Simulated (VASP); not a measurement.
Fe, 2 atoms in the cell. Symmetry: Fm-3m, No. 225, cubic system. Conventional cell: a = 3.494 Å, b = 3.494 Å, c = 3.494 Å, α = 90.00°, β = 90.00°, γ = 90.00°. Within 3.3 Å of Fe (site symmetry m-3m) lie 12 Fe at 2.47 Å. This isn't the form of Fe at room conditions, which is bcc.

| Item | Value |
| --- | --- |
| Program | VASP 6.6.1 |
| Task | single point |
| Functional | PBE |
| Potentials or basis | VASP PAW PBE potentials, release 64 (Fe) |
| Cutoff | 520 eV |
| k mesh | 8 × 14 × 11 |
| Occupations | gaussian, width 0.05 eV |
| Spin | collinear spin, antiferromagnetic start |
| Starting moments | [4.0, -4.0] μB |
| Dipole correction | no |
| Further INCAR settings | ALGO = Normal; EDIFF = 1e-06; NBANDS = 19; ISYM = 0 |

Potentials or basis: VASP PAW PBE potentials, release 64 (Fe).

Launch:

```console
$ cat potpaw_PBE.64/Fe/POTCAR > POTCAR
$ mpirun -np 1 vasp_std > vasp.out
```

Hardware: 1 thread of Intel(R) Xeon(R) 6975P-C (Granite Rapids), with other jobs on the host.

Task: Estimate the wall time of this run.

Result: It took 4.9 min on 1 thread of Intel(R) Xeon(R) 6975P-C (Granite Rapids) (shared host), peak memory 0.42 GiB. Counts: scf iterations 14, k points 618.
